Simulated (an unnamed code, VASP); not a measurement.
# One calculation of Cr, two programs

```
Cr
1.0
     2.71400    0.00000    0.00000
    -1.35700    2.35039    0.00000
     0.00000    0.00000    4.41000
Cr
2
Direct
  0.66667 0.33333 0.75000
  0.33333 0.66667 0.25000
```

Alike in both runs: task single point; functional PBEsol; k mesh 9 × 9 × 5; occupations fermi-dirac, width 0.05 eV; collinear spin; fixed moment 3 μB.

|  | VASP | unnamed code |
| --- | --- | --- |
| version | VASP 6.6.1 | unnamed code |
| potentials or method | VASP PAW PBE potentials, release 64 (Cr_pv) | unnamed-code PAW |
| plane-wave cutoff (eV) | 520 | 420 |
| valence electrons in the cell | 24 | 28 |

The unnamed code gave:

```
pressure (GPa)                                                : -26.7
traceless stress, the component that is largest in VASP (GPa) : -1.31
net moment per atom (μB)                                      : 1.50
size of the moment on the site where the two differ most (μB) : 1.37
```

**Question.** Which values does VASP return?

**Answer.** Pressure (GPa): -26.8; traceless stress, the component that is largest in VASP (GPa): -1.33; net moment per atom (μB): 1.50; size of the moment on the site where the two differ most (μB): 1.39.

VASP's potentials were made for PBE, not for PBEsol. Site moments also hang on the region over which each program counts them. VASP's potentials hold 24 valence electrons a cell and the unnamed code's 28, so a difference there can come from the potentials and not from the codes.

How long it took:

|  | VASP | unnamed code |
| --- | --- | --- |
| wall time | not given | 2.1 s |
| run on | 1 core | 2 threads |
| processor | Intel Xeon Platinum 8559C (Emerald Rapids) | Arm Neoverse V1 |
| launch command | `mpirun -np 1 vasp_std > vasp.out` | `dft run input.yaml --threads 2 --pin off --max-ram 5632MiB --backend cpu --events-out ev --progress --plain --runs-dir out` |

Each run was timed once on a host shared with other jobs, which can slow it. A time includes anything else that the run computed. The unnamed code was a development build. These times show the scale of the cost.
